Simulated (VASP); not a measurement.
Ti: single point with r2SCAN

The system is Ti.

```
CELL_PARAMETERS angstrom
4.56802 0.00000 0.00000
-2.28401 3.95602 0.00000
0.00000 0.00000 2.82456
ATOMIC_POSITIONS crystal
Ti 0.97811 0.00000 0.00000
Ti 0.33333 0.66667 0.50000
Ti 0.66667 0.33333 0.50000
```

This cell differs from its parent crystal: atom 1 (Ti) moved by (-0.100, +0.000) A along x and y.

```yaml
Program: VASP 6.6.1
Task: single point
Functional: r2SCAN
Potentials_or_basis: VASP PAW PBE potentials, release 64 (Ti_sv)
Cutoff: 520 eV
k_mesh: 12 × 12 × 16
Occupations: gaussian, width 0.15 eV
Spin: no spin polarisation
Dipole_correction: no
Further_INCAR_settings: ALGO = Normal; EDIFF = 1e-06; NBANDS = 25
```

- Pressure: 0.7 GPa
- Largest force: 0.332 eV/Å
- Band gap on the k mesh: zero (bands 18 and 19 overlap by 0.28 eV)

Forces on the atoms (eV/Å):
```
Ti   0.332  0.000  0.000
Ti  -0.166 -0.036  0.000
Ti  -0.166  0.036  0.000
```

Stress tensor (GPa, compression positive):
```
1.04 0.00 0.00
0.00 0.63 0.00
0.00 0.00 0.38
```

Levels at points of the mesh, in eV from the Fermi level:
```csv
k point,band 14,band 15,band 16,band 17,band 18,band 19,band 20,band 21,band 22,band 23
"(0.00, 0.00, 0.00)",-2.05,-0.83,-0.83,-0.74,-0.73,0.03,0.85,1.44,1.47,1.87
"(0.50, 0.00, 0.00)",-3.86,-2.76,-0.52,-0.42,-0.25,0.17,0.65,0.95,1.15,2.03
"(0.00, 0.50, 0.00)",-3.86,-2.77,-0.51,-0.36,-0.27,0.11,0.63,0.96,1.16,2.07
"(0.00, 0.00, 0.50)",-2.20,-2.20,-1.97,-1.78,-1.77,1.14,1.14,1.39,1.39,3.19
"(0.50, 0.00, 0.50)",-2.25,-1.83,-1.27,-0.85,-0.73,0.48,0.91,0.93,1.14,2.40
"(0.00, 0.50, 0.50)",-2.25,-1.82,-1.30,-0.85,-0.72,0.46,0.92,0.95,1.18,2.38
```

Wall time 11 min on 1 thread of Intel(R) Xeon(R) 6975P-C (Granite Rapids), on a shared host, peak memory 0.47 GiB.

Caveat: the cell differs from its parent crystal (atom 1 (Ti) moved by (-0.100, +0.000) A along x and y); the PAW data sets were made with another functional, which shifts forces and pressure a little.
